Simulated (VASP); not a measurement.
**YIn: single point with LDA**

Crystal: YIn.

```
Y In
1.0
     3.83523    0.00000    0.00000
     0.00000    3.83523    0.00000
     0.00000    0.00000    3.83523
Y In
1 1
Cartesian
  1.9176 1.9176 1.9176
  0.0000 0.0000 0.0000
```

```
Program             : VASP 6.6.1
Task                : single point
Functional          : LDA
Potentials or basis : VASP PAW LDA potentials, release 64 (Y_sv, In_d)
Cutoff              : 500 eV
k mesh              : 8 × 8 × 8
Occupations         : gaussian, width 0.05 eV
Spin                : no spin polarisation
```

```
Pressure               : -7.0 GPa
Band gap on the k mesh : zero (bands 12 and 13 overlap by 2.56 eV)
```

Levels at points of the mesh, in eV from the Fermi level:
```csv
k point,band 9,band 10,band 11,band 12,band 13,band 14,band 15,band 16
"(0.00, 0.00, 0.00)",-14.19,-7.77,-0.25,-0.25,2.80,2.80,2.80,3.19
"(0.50, 0.00, 0.00)",-14.15,-5.62,-3.90,0.16,0.61,0.61,3.25,4.19
"(0.50, 0.50, 0.00)",-14.09,-5.11,-1.37,-1.37,-0.41,2.01,2.01,4.27
"(0.50, 0.50, 0.50)",-14.09,-2.75,-2.28,-2.28,-2.28,3.55,3.55,3.55
```

Wall time 20 s on 1 thread of Intel Xeon 8481C, on a shared host, peak memory 0.18 GiB.

Caveat: the cell stands under tension; spin-orbit coupling is left out, which moves the levels of the heavy elements.
